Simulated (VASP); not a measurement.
Wanted: the native input for a VASP 6.6.1 run.

| Quantity | Value |
| --- | --- |
| Task | single point |
| Functional | PBE |
| Potentials or basis | VASP PAW PBE potentials, release 64 (Ir, Bi_d) |
| Cutoff | 520 eV |
| k mesh | 10 × 10 × 10 |
| Occupations | gaussian, width 0.05 eV |
| Spin | no spin polarisation |
| Dipole correction | no |
| Further INCAR settings | ALGO = Fast; EDIFF = 1e-07; NBANDS = 19 |

The structure of BiIr lies in POSCAR:

```
BiIr
1.0
   -0.0075175964      2.8429049102      2.7890639987
    2.7767979721      0.0090329456      2.7725134568
    2.7737426130      2.8232990092      0.0120883047
Ir Bi
1 1
Direct
    0.4837752652      0.5147212943      0.4804442974
    0.0162247348     -0.0147212943      0.0195557026
```

This cell differs from its parent crystal: atoms moved at random and the cell strained at random.

One way to write it, as run:

INCAR

```
PREC = Accurate
ENCUT = 520
EDIFF = 1E-7
ISMEAR = 0
SIGMA = 0.05
LREAL = False
LASPH = True
NELM = 100
ALGO = Fast
ISIF = 2
LWAVE = False
LCHARG = False
GGA = PE
NBANDS = 19
```

KPOINTS

```
regular mesh
0
Gamma
  10 10 10
```

Potentials or basis: VASP PAW PBE potentials, release 64 (Ir, Bi_d).

The run is started by

```console
$ cat potpaw_PBE.64/Ir/POTCAR potpaw_PBE.64/Bi_d/POTCAR > POTCAR
$ mpirun -np 1 vasp_std > vasp.out
```

Results of the run:

```json
{
  "Pressure": "4.8 GPa",
  "Largest force": "0.689 eV/Å",
  "Band gap on the k mesh": "zero (bands 12 and 13 overlap by 2.90 eV)"
}
```

Caveat: the cell differs from its parent crystal (atoms moved at random and the cell strained at random); the cell stands under pressure; spin-orbit coupling is left out, which moves the levels of the heavy elements.

Wall time 3.9 min on 1 thread of Intel(R) Xeon(R) 6975P-C (Granite Rapids), with other jobs on the host, peak memory 0.52 GiB.
